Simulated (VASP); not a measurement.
The system is NaF.

```xyz
4
Lattice="3.8681 0.0000 0.0000 -1.9340 3.3498 0.0000 0.0000 0.0000 4.5514" Properties=species:S:1:pos:R:3 pbc="T T T"
Na    0.0000    2.2332   -0.2845
Na    1.9340    1.1166    1.9912
F     0.0000    2.2332    1.9912
F     1.9340    1.1166    4.2669
```

Program: VASP 6.6.1. Alike in all runs: task single point; no spin polarisation; cell as given; smearing gaussian 0.01 eV.

**Question.** Order these runs on this cell by their band gap on the k mesh, lowest first.
A. level LDA; potentials or basis VASP PAW LDA potentials, release 64 (Na_pv, F); k mesh 6 × 6 × 2; cutoff (eV) 600
B. level r2SCAN; potentials or basis VASP PAW PBE potentials, release 64 (Na_pv, F); k mesh 6 × 6 × 4; cutoff (eV) 660
C. level PBEsol; potentials or basis VASP PAW PBE potentials, release 64 (Na_pv, F); k mesh 3 × 3 × 2; cutoff (eV) 600

**Answer.** A (5.37 eV), C (5.61 eV), B (6.35 eV).

Caveats: some runs use coarse meshes; the structure was generated, so it needn't be the stable form of NaF.

Wall-clock times with 4 atoms in the input: PBEsol single point, 10 s; LDA single point, 14 s; r2SCAN single point, 73 s. They ran on one MPI rank of Intel Xeon 8259CL. Launch command: `mpirun -np 1 vasp_std > vasp.out`. The times give a sense of scale, and aren't a controlled comparison. The hosts were shared with other jobs.
